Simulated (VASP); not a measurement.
# Pt (Fm-3m) in VASP: further runs

Pt is run at these levels: PBE; tasks: single point, relaxation of cell and atoms.

All numbers are computed with VASP 6.6.1; they aren't measurements. Logs are shortened: lines on timing, memory, paths and dates and some standing lists are left out, and cuts for length are marked.

## Step 1: The cell of the first run

The structure is cubic, space group Fm-3m (No. 225). The conventional cell has a = 3.511 Å, b = 3.511 Å, c = 3.511 Å, α = 90.00°, β = 90.00°, γ = 90.00°. Within 3.3 Å of Pt (site symmetry m-3m) lie 12 Pt at 2.48 Å.

## Step 2: Single point, PBE

Input file INCAR:

```
PREC     = Accurate       # precision mode
ENCUT    = 500            # plane-wave cutoff, eV
EDIFF    = 1E-6           # SCF threshold, eV
ISMEAR   = 0              # smearing method
SIGMA    = 0.03           # smearing width, eV
LREAL    = False          # projectors in reciprocal space
LASPH    = True           # aspherical terms in the spheres
NELM     = 120            # most SCF steps
ALGO     = Normal         # electronic algorithm
ISIF     = 2              # what is computed and relaxed
LWAVE    = False          # write WAVECAR
LCHARG   = False          # write CHGCAR
GGA      = PE             # functional
NBANDS   = 11             # bands
GGA_COMPAT= False
```

Input file KPOINTS:

```
regular mesh
0
Gamma
  28 28 28
```

Input file POSCAR:

```
Pt
1.0
    0.0000000000      1.7556786913      1.7556786913
    1.7556786913      0.0000000000      1.7556786913
    1.7556786913      1.7556786913      0.0000000000
Pt
1
Direct
    0.0000000000      0.0000000000      0.0000000000
```

Potentials or basis: VASP PAW PBE potentials, release 64 (Pt).

Launch:

```bash
$ cat potpaw_PBE.64/Pt/POTCAR > POTCAR
$ mpirun -np 1 vasp_std > vasp.out
```

OUTCAR:

```text
PREC = Accurate
   ENCUT = 500
   EDIFF = 1E-6
   ISMEAR = 0
   LREAL = False
   LASPH = True
   NELM = 120
   ISIF = 2
   GGA = PE

 ion  position               nearest neighbor table
   1  0.000  0.000  0.000-

  LATTYP: Found a face centered cubic cell.
 ALAT       =     3.5113573826

  Lattice vectors:

 A1 = (   0.0000000000,   1.7556786913,   1.7556786913)
 A2 = (   1.7556786913,   0.0000000000,   1.7556786913)
 A3 = (   1.7556786913,   1.7556786913,   0.0000000000)

Analysis of symmetry for initial positions (statically):
=====================================================================
 Subroutine PRICEL returns:
 Original cell was already a primitive cell.

 Routine SETGRP: Setting up the symmetry group for a
 face centered cubic supercell.

 Subroutine GETGRP returns: Found 48 space group operations
 (whereof 48 operations were pure point group operations)
 out of a pool of 48 trial point group operations.

The static configuration has the point symmetry O_h .

Analysis of symmetry for dynamics (positions and initial velocities):
=====================================================================
 Subroutine PRICEL returns:
 Original cell was already a primitive cell.

 Routine SETGRP: Setting up the symmetry group for a
 face centered cubic supercell.

 Subroutine GETGRP returns: Found 48 space group operations
 (whereof 48 operations were pure point group operations)
 out of a pool of 48 trial point group operations.

The dynamic configuration has the point symmetry O_h .

 Subroutine INISYM returns: Found 48 space group operations
 (whereof 48 operations are pure point group operations),
 and found     1 'primitive' translations

----------------------------------------------------------------------------------------

                                     Primitive cell

  volume of cell :      10.8234

  direct lattice vectors                    reciprocal lattice vectors
     0.000000000  1.755678691  1.755678691    -0.284790151  0.284790151  0.284790151
     1.755678691  0.000000000  1.755678691     0.284790151 -0.284790151  0.284790151
     1.755678691  1.755678691  0.000000000     0.284790151  0.284790151 -0.284790151

  length of vectors
     2.482904616  2.482904616  2.482904616     0.493271011  0.493271011  0.493271011

  position of ions in fractional coordinates (direct lattice)
     0.000000000  0.000000000  0.000000000

  ion indices of the primitive-cell ions
   primitive index   ion index
                 1           1

----------------------------------------------------------------------------------------

 KPOINTS: regular mesh

Automatic generation of k-mesh.
 Grid dimensions read from file:
 generate k-points for:   28   28   28

 Generating k-lattice:

  Cartesian coordinates                     Fractional coordinates (reciprocal lattice)
    -0.010171077  0.010171077  0.010171077     0.035714286  0.000000000  0.000000000
     0.010171077 -0.010171077  0.010171077     0.000000000  0.035714286  0.000000000
     0.010171077  0.010171077 -0.010171077     0.000000000  0.000000000  0.035714286

  Length of vectors
     0.017616822  0.017616822  0.017616822

  Shift w.r.t. Gamma in fractional coordinates (k-lattice)
     0.000000000  0.000000000  0.000000000

 Subroutine IBZKPT returns following result:
 ===========================================

 Found    624 irreducible k-points:

 Following reciprocal coordinates:
            Coordinates               Weight
  0.000000  0.000000  0.000000      1.000000
  0.035714  0.000000  0.000000      8.000000
  0.071429  0.000000  0.000000      8.000000
  0.107143  0.000000  0.000000      8.000000
  0.142857  0.000000  0.000000      8.000000
  0.178571  0.000000  0.000000      8.000000
[... 16 lines left out ...]
  0.285714  0.035714  0.000000     24.000000
  0.321429  0.035714  0.000000     24.000000
 [... further k-points ...]
   k-points           NKPTS =    624   k-points in BZ     NKDIM =    624   number of bands    NBANDS=     11
   number of dos      NEDOS =    301   number of ions     NIONS =      1
   total plane-waves  NPLWV =   5832
   dimension x,y,z NGX =    18 NGY =   18 NGZ =   18
   dimension x,y,z NGXF=    36 NGYF=   36 NGZF=   36
   ions per type =               1
   NGX,Y,Z   is equivalent  to a cutoff of  12.05, 12.05, 12.05 a.u.
   NGXF,Y,Z  is equivalent  to a cutoff of  24.10, 24.10, 24.10 a.u.
 SYSTEM =  unknown system
   PREC   = accura    normal or accurate (medium, high low for compatibility)
   ISTART =      0    job   : 0-new  1-cont  2-samecut
   ICHARG =      2    charge: 1-file 2-atom 10-const
   ISPIN  =      1    spin polarized calculation?
   LNONCOLLINEAR =      F non collinear calculations
   LSORBIT =      F    spin-orbit coupling
   LASPH  =      T    aspherical Exc in radial PAW
   ENCUT  =  500.0 eV  36.75 Ry    6.06 a.u.   4.53  4.53  4.53*2*pi/ulx,y,z
   NELM   =    120;   NELMIN=  2; NELMDL= -5     # of ELM steps
   EDIFF  = 0.1E-05   stopping-criterion for ELM
   LREAL  =      F    real-space projection
   EDIFFG = 0.1E-04   stopping-criterion for IOM
   NSW    =      0    number of steps for IOM
   IBRION =     -1    ionic relax: 0-MD 1-quasi-New 2-CG
   NFREE  =      0    steps in history (QN), initial steepest desc. (CG)
   ISIF   =      2    stress and relaxation
   ISYM   =      2    0-nonsym 1-usesym 2-fastsym
   POTIM  = 0.5000    time-step for ionic-motion
   TEBEG  =    0.0;   TEEND  =   0.0 temperature during run
   PSTRESS=    0.0 pullay stress
   NELECT =      10.0000    total number of electrons
   NUPDOWN=      -1.0000    fix difference up-down
   EMIN   =  10.00;   EMAX   =-10.00  energy-range for DOS
   EFERMI =   0.00;   METHOD = LEGACY
   ISMEAR =     0;   SIGMA  =   0.03  broadening in eV -4-tet -1-fermi 0-gaus
   EFERMI_NEDOS =   21; number of points for ismear=-14 and -15
   IALGO  =     38    algorithm
   IMIX   =      4    mixing-type and parameters
     AMIX     =   0.40;   BMIX     =  1.00
     AMIX_MAG =   1.60;   BMIX_MAG =  1.00
  volume/ion in A,a.u.               =      10.82        73.04
  Fermi-wavevector in a.u.,A,eV,Ry     =   1.594483  3.013135 34.591110  2.542375
  Thomas-Fermi vector in A             =   2.692550
   LORBIT       =      0    0 simple, 1 ext, 2 COOP (PROOUT), +10 PAW based schemes
   GGA     = PE    functional components
   LHFCALC =     F    Hartree Fock is set to
   AEXX    =    0.0000 exact exchange contribution
   IVDW    =     0    specifies the selected vdW correction
   LEPSILON=     F    determine dielectric tensor
   LRPA    =     F    only Hartree local field effects (RPA)
 non-spin polarized calculation
 Gauss-broadening in eV      SIGMA  =   0.03
  energy-cutoff  :      500.00
  volume of cell :       10.82
 maximum number of plane-waves:       291
   NGX =  9   NGY =  9   NGZ =  9

 number of electron      10.0000000 magnetization

 Free energy of the ion-electron system (eV)
  ---------------------------------------------------
  ext. energy  EPLUGINS =         0.00000000
  ---------------------------------------------------
  free energy    TOTEN  =        -3.61317979 eV

  energy without entropy =       -3.61272644  energy(sigma->0) =       -3.61295312

 E-fermi :  18.9749     XC(G=0): -15.5515

 val. band max:       18.9728965909   @ k =   0.5000   0.4643   0.0000
 cond. band min:      18.9758904125   @ k =   0.3929   0.3214   0.0357
 fundamental gap:      0.0029938215
 Fermi energy:        18.9748636658

 k-point     1 :       0.0000    0.0000    0.0000
  band No.  band energies     occupation
      1       4.4518      2.00000
      2      12.5078      2.00000
      3      12.5078      2.00000
      4      12.5078      2.00000
      5      16.1931      2.00000
      6      16.1931      2.00000
      7      31.7967      0.00000
      8      38.8026      0.00000
      9      38.8026      0.00000
     10      38.8026      0.00000
     11      45.4868      0.00000

 k-point     2 :       0.0357    0.0000    0.0000
  band No.  band energies     occupation
      1       4.5259      2.00000
      2      12.4638      2.00000
      3      12.5414      2.00000
      4      12.5414      2.00000
      5      16.1670      2.00000
      6      16.1670      2.00000
      7      31.9347      0.00000
      8      38.4742      0.00000
      9      38.9337      0.00000
     10      38.9337      0.00000
     11      45.9148      0.00000

 k-point     3 :       0.0714    0.0000    0.0000
  band No.  band energies     occupation
      1       4.7442      2.00000
      2      12.3413      2.00000
      3      12.6372      2.00000
      4      12.6372      2.00000
      5      16.0966      2.00000
      6      16.0966      2.00000
      7      32.3350      0.00000
      8      37.6794      0.00000
      9      39.3224      0.00000
     10      39.3224      0.00000
     11      46.9934      0.00000

 k-point     4 :       0.1071    0.0000    0.0000
  band No.  band energies     occupation
      1       5.0936      2.00000
      2      12.1670      2.00000
      3      12.7794      2.00000
      4      12.7794      2.00000
      5      16.0064      2.00000
      6      16.0064      2.00000
      7      32.9508      0.00000
      8      36.7147      0.00000
      9      39.9554      0.00000
     10      39.9554      0.00000
     11      48.3222      0.00000

 k-point     5 :       0.1429    0.0000    0.0000
  band No.  band energies     occupation
      1       5.5498      2.00000
      2      11.9838      2.00000
      3      12.9377      2.00000
      4      12.9377      2.00000
      5      15.9378      2.00000
      6      15.9378      2.00000
      7      33.6538      0.00000
      8      35.8135      0.00000
      9      40.8137      0.00000
     10      40.8137      0.00000
     11      49.0130      0.00000
[... 211 lines left out ...]
 k-point    21 :       0.2143    0.0357    0.0000
  band No.  band energies     occupation
      1       6.4864      2.00000
      2      11.7349      2.00000
      3      13.1375      2.00000
      4      13.1782      2.00000
      5      15.7085      2.00000
      6      16.3453      2.00000
      7      33.6615      0.00000
      8      35.9099      0.00000
      9      42.2005      0.00000
     10      42.9878      0.00000
     11      47.3010      0.00000

 k-point    22 :       0.2500    0.0357    0.0000
  band No.  band energies     occupation
      1       6.9652      2.00000
      2      11.8459      2.00000
      3      13.1049      2.00000
      4      13.1731      2.00000
      5      15.9674      2.00000
      6      16.6101      2.00000
      7      32.8745      0.00000
      8      36.5270      0.00000
      9      43.4238      0.00000
     10      44.1417      0.00000
     11      46.1269      0.00000

 k-point    23 :       0.2857    0.0357    0.0000
  band No.  band energies     occupation
      1       7.3109      2.00000
      2      12.2116      2.00000
      3      12.9872      2.00000
      4      13.0885      2.00000
      5      16.3898      2.00000
      6      16.9969      2.00000
      7      32.0821      0.00000
      8      36.6328      0.00000
      9      44.5172      0.00000
     10      44.5851      0.00000
     11      46.2597      0.00000

 k-point    24 :       0.3214    0.0357    0.0000
  band No.  band energies     occupation
      1       7.4907      2.00000
      2      12.7713      2.00000
      3      12.9063      2.00000
      4      12.9534      2.00000
      5      16.9263      2.00000
      6      17.4647      2.00000
      7      31.3303      0.00000
      8      35.9617      0.00000
      9      44.0280      0.00000
     10      44.4414      0.00000
     11      46.6354      0.00000

 [... further k-points ...]

------------------------ aborting loop because EDIFF is reached ----------------------------------------

  FORCE on cell =-STRESS in cart. coord.  units (eV):
  Direction    XX          YY          ZZ          XY          YZ          ZX
  --------------------------------------------------------------------------------------
  -------------------------------------------------------------------------------------
  Total       16.3489633     16.3489633     16.3489633      0.0000000      0.0000000      0.0000000
  in kB     2420.1132632   2420.1132632   2420.1132632      0.0000000      0.0000000      0.0000000
  external PRESSURE =    2420.1132632 kB  Pullay stress =       0.0000000 kB

 VOLUME and BASIS-vectors are now :
 -----------------------------------------------------------------------------
  energy-cutoff  :      500.00
  volume of cell :       10.82
      direct lattice vectors                 reciprocal lattice vectors
     0.000000000  1.755678691  1.755678691    -0.284790151  0.284790151  0.284790151
     1.755678691  0.000000000  1.755678691     0.284790151 -0.284790151  0.284790151
     1.755678691  1.755678691  0.000000000     0.284790151  0.284790151 -0.284790151

 POSITION                                       TOTAL-FORCE (eV/Angst)
 -----------------------------------------------------------------------------------
      0.00000      0.00000      0.00000         0.000000      0.000000     -0.000000
 -----------------------------------------------------------------------------------
    total drift:                                0.000000     -0.000000     -0.000000

  FREE ENERGIE OF THE ION-ELECTRON SYSTEM (eV)
  ---------------------------------------------------
  free  energy   TOTEN  =        -3.6131797931 eV

  energy  without entropy=       -3.6127264420  energy(sigma->0) =       -3.61295312
```

Run time: 69 s. Hardware: 1 thread of Intel Xeon 8481C, shared host; peak memory 0.18 GiB.

Results:

| Quantity | Value |
| --- | --- |
| Free energy | -3.6132 eV |
| Pressure | 242.0 GPa |
| Band gap on the k mesh | zero (bands 5 and 6 overlap by 4.01 eV) |

Levels at points of the mesh, in eV from the Fermi level:
| k point | band 2 | band 3 | band 4 | band 5 | band 6 | band 7 | band 8 | band 9 |
| --- | --- | --- | --- | --- | --- | --- | --- | --- |
| (0.00, 0.00, 0.00) | -6.47 | -6.47 | -6.47 | -2.78 | -2.78 | 12.82 | 19.83 | 19.83 |
| (0.50, 0.00, 0.00) | -6.64 | -6.64 | -1.84 | 0.13 | 0.13 | 9.06 | 12.56 | 20.79 |
| (0.50, 0.50, 0.00) | -11.10 | 0.09 | 0.96 | 0.96 | 1.30 | 12.32 | 12.32 | 13.35 |

Caveat: the cell stands under pressure; spin-orbit coupling is left out, which moves the levels of the heavy elements.

## Step 3: Relaxation of cell and atoms, PBE, target pressure 241 GPa, at which the enthalpy is minimised

Input file INCAR:

```
ALGO     = Normal         # electronic algorithm
EDIFF    = 1E-7           # SCF threshold, eV
EDIFFG   = -0.002         # ionic threshold
ENCUT    = 500            # plane-wave cutoff, eV
GGA      = PE             # functional
GGA_COMPAT= False        
IBRION   = 2              # ionic algorithm
ISIF     = 3              # what is computed and relaxed
ISMEAR   = 0              # smearing method
LASPH    = True           # aspherical terms in the spheres
LCHARG   = False          # write CHGCAR
LREAL    = False          # projectors in reciprocal space
LWAVE    = False          # write WAVECAR
NELM     = 120            # most SCF steps
NELMIN   = 4            
NSW      = 100            # ionic steps
PREC     = Accurate       # precision mode
PSTRESS  = 2410.0       
SIGMA    = 0.03           # smearing width, eV
```

Input file KPOINTS:

```
k-points
0
Gamma
  28 28 28
```

Input file POSCAR:

```
Pt
1.0
    0.0000000000      1.7555491374      1.7555491374
    1.7555491374      0.0000000000      1.7555491374
    1.7555491374      1.7555491374      0.0000000000
Pt
1
Direct
    0.0000000000      0.0000000000      0.0000000000
```

Potentials or basis: VASP PAW PBE potentials, release 64 (Pt).

Launch:

```bash
$ cat potpaw_PBE.64/Pt/POTCAR > POTCAR
$ mpirun -np 1 vasp_std > vasp.out
```

Run time: 2.7 min. Hardware: 1 thread of Intel Xeon 8481C, shared host; peak memory 0.19 GiB.

Results (log left out):

```yaml
Free_energy: -3.6262 eV
Relaxed_volume: 10.83 Å³/atom
Relaxed_cell: a = 2.484 Å, b = 2.484 Å, c = 2.484 Å, α = 60.00°, β = 60.00°, γ = 60.00°
Space_group_after_relaxing_to_0.1_Å: Fm-3m (No. 225)
Energy_change_on_relaxing_the_run_minimises_the_enthalpy: -16.7 meV/atom
Ionic_steps: 6
Pressure_after_relaxing: 241.0 GPa
Band_gap_on_the_k_mesh: zero (bands 5 and 6 overlap by 4.00 eV)
```

Step by step:
```csv
step,energy change (eV),largest force (eV/Å),pressure (GPa),volume (Å³)
1,0.0000,0.0000,242.31,10.82
2,-0.2028,0.0000,226.35,10.96
3,-0.0165,0.0000,240.96,10.83
4,-0.0160,0.0000,241.05,10.83
5,-0.0162,0.0000,241.03,10.83
6,-0.0167,0.0000,241.00,10.83
```

Final structure:
```xyz
1
Lattice="0.0000 1.7561 1.7561 1.7561 0.0000 1.7561 1.7561 1.7561 0.0000" Properties=species:S:1:pos:R:3 pbc="T T T"
Pt    0.0000    1.7561    1.7561
```

Levels at points of the mesh, in eV from the Fermi level:
```tsv
k point	band 3	band 4	band 5	band 6	band 7	band 8
(0.00, 0.00, 0.00)	-6.46	-6.46	-2.78	-2.78	12.83	19.83
(0.50, 0.00, 0.00)	-6.64	-1.84	0.13	0.13	9.05	12.57
(0.50, 0.50, 0.00)	0.09	0.96	0.96	1.30	12.31	12.31
```

Caveat: the cell is relaxed towards a set pressure, so the run minimises the enthalpy, not the energy; spin-orbit coupling is left out, which moves the levels of the heavy elements.
